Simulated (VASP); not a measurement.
MnSe:

```
CELL_PARAMETERS angstrom
0.00000 2.72000 2.72000
2.72000 0.00000 2.72000
2.72000 2.72000 0.00000
ATOMIC_POSITIONS crystal
Mn 0.00000 0.00000 0.00000
Se 0.50000 0.50000 0.50000
```

Base run:

| Quantity | Value |
| --- | --- |
| Program | VASP 6.6.1 |
| Functional | LDA |
| Potentials or basis | VASP PAW LDA potentials, release 64 (Mn_pv, Se) |
| Cutoff | 520 eV |
| k mesh | 11 × 11 × 11 |
| Occupations | fermi-dirac, width 0.1 eV |
| Spin | collinear spin, ferromagnetic start |
| Starting moments | [4.0, 0.0] μB |
| Hubbard terms | Mn d U = 2.0 eV |

Its results: pressure -4.3 GPa; net moment 4.89 μB per cell; site moments Mn +4.41; Se +0.12 μB.

Task: The run is repeated on the same cell with these changes: hubbard terms from Mn d U = 2.0 eV to none. What comes out?

Result: Pressure -9.7 GPa; net moment 4.47 μB per cell; site moments Mn +4.05; Se +0.08 μB.

Caveats: the cell stands under tension; a cell with one magnetic atom can't hold antiferromagnetic order, which such compounds often take.

Wall time of the runs with 2 atoms in the input: LDA+U single point, 46 s; LDA single point, 51 s. They ran on one MPI rank of Intel Xeon Platinum 8559C (Emerald Rapids). Launch command: `mpirun -np 1 vasp_std > vasp.out`. The times give a sense of scale, and aren't a controlled comparison. The hosts were shared, so the times are rough.
